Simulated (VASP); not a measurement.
The system is Re.

```
Re
1.0
     2.76080    0.00000    0.00000
    -1.38040    2.39092    0.00000
     0.00000    0.00000    4.45820
Re
2
Direct
  0.33333 0.66667 0.25000
  0.66667 0.33333 0.75000
```

| Quantity | Value |
| --- | --- |
| Program | VASP 6.6.1 |
| Task | relaxation of cell and atoms |
| Functional | LDA |
| Potentials or basis | VASP PAW LDA potentials, release 64 (Re) |
| Cutoff | 600 eV |
| k mesh | 20 × 20 × 12 |
| Occupations | fermi-dirac, width 0.08 eV |
| Spin | no spin polarisation |

At the start: pressure -8.7 GPa; volume 14.71 Å³/atom.

Problem. Where does the relaxation end?

Solution. Over 10 steps the energy falls by 9.0 meV/atom and the volume is 14.39 Å³/atom (-2.2 %); space group P6_3/mmc (No. 194, to 0.1 Å) before and after.

Step by step:
```csv
step,energy change (eV),largest force (eV/Å),pressure (GPa),volume (Å³)
1,0.0000,0.0000,-8.69,29.43
2,0.3484,0.0000,48.67,26.16
3,-0.0179,0.0000,-0.41,28.81
4,-0.0179,0.0000,-0.05,28.79
5,-0.0179,0.0000,0.14,28.77
6,-0.0179,0.0000,-0.48,28.82
7,-0.0179,0.0000,-0.13,28.79
8,-0.0179,0.0000,-0.11,28.79
9,-0.0179,0.0000,0.24,28.77
10,-0.0179,0.0000,0.01,28.78
```

Final structure:
```
Re
1.0
     2.74224    0.00000    0.00000
    -1.37112    2.37485    0.00000
     0.00000    0.00000    4.41973
Re
2
Direct
  0.33333 0.66667 0.25000
  0.66667 0.33333 0.75000
```

Time and hardware: a run of the LDA cell relaxation behind this (2 atoms in its input) took 3.7 min of wall time on one MPI rank of AMD EPYC 9R45 (Zen 5). Command: `mpirun -np 1 vasp_std > vasp.out`. The host was shared, so the time is rough.
